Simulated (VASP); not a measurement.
A run of VASP 6.6.1:

File INCAR:

```
  ALGO = Normal
  EDIFF = 1E-6
  ENCUT = 500
  GGA = PE
  GGA_COMPAT = F
  ISIF = 2
  ISMEAR = 0
  LASPH = T
  LCHARG = T
  LELF = T
  LREAL = F
  LVHAR = T
  LWAVE = F
  NBANDS = 16
  NELM = 120
  PREC = Accurate
  SIGMA = 0.02
```

Contents of KPOINTS:

```
k-points
0
Gamma
  10 10 10
```

The input POSCAR:

```
ZnS
1.0
    0.0000000000      2.7217981017      2.7217981017
    2.7217981017      0.0000000000      2.7217981017
    2.7217981017      2.7217981017      0.0000000000
Zn S
1 1
Direct
    0.2500000000      0.2500000000      0.2500000000
    0.0000000000      0.0000000000      0.0000000000
```

Potentials or basis: VASP PAW PBE potentials, release 64 (Zn, S).

Command:

```sh
$ cat potpaw_PBE.64/Zn/POTCAR potpaw_PBE.64/S/POTCAR > POTCAR
$ mpirun -np 1 vasp_std > vasp.out
```

Hardware: 1 thread of Intel Xeon 8481C, with other jobs on the host.

Estimate the wall time of this run.

Wall time 15 s on 1 thread of Intel Xeon 8481C, with other jobs on the host, peak memory 0.17 GiB. Counts: scf iterations 12, k points 47.
